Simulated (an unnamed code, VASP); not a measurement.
Two plane-wave programs on Mo

```
Mo
1.0
    -1.55547    1.55547    1.55547
     1.55547   -1.55547    1.55547
     1.55547    1.55547   -1.55547
Mo
1
Direct
  0.00000 0.00000 0.00000
```

Alike in both runs: task relaxation of cell and atoms; functional LDA; k mesh 16 × 16 × 16; occupations fermi-dirac, width 0.15 eV; no spin polarisation.

|  | VASP | unnamed code |
| --- | --- | --- |
| version | VASP 6.6.1 | unnamed code |
| potentials or method | VASP PAW LDA potentials, release 64 (Mo_sv), cutoff 600 eV | scalar-relativistic, plane waves, PAW |
| valence electrons in the cell | 14 | 14 |

```tsv
	VASP	unnamed code	unnamed code less VASP
gap on the k mesh at the Fermi level, each at its own relaxed structure (eV)	none	none	-
relaxed volume (Å³/atom)	15.12	15.06	-0.058
relaxed cell length with the largest relative difference (Å)	2.698	2.695	-0.0035
```

LDA's correlation is that of Perdew and Zunger in VASP and of Perdew and Wang (1992) in the unnamed code. A gap of «none» marks a metal or a gap that the smearing closes.

Run times:

|  | VASP | unnamed code |
| --- | --- | --- |
| wall time | not given | 5.2 s |
| run on | 1 core | 3 threads |
| processor | Intel Xeon 8259CL | Intel Xeon at 2.6 GHz (Ice Lake) |
| launch command | `mpirun -np 1 vasp_std > vasp.out` | `dft run input.yaml --threads 3 --pin off --max-ram 6144MiB --backend cpu --events-out ev --progress --plain --runs-dir out` |

Each run was timed once on a host shared with other jobs, which can slow it. The unnamed code's time covers its whole relaxation, of 4 steps. The unnamed code was a development build.
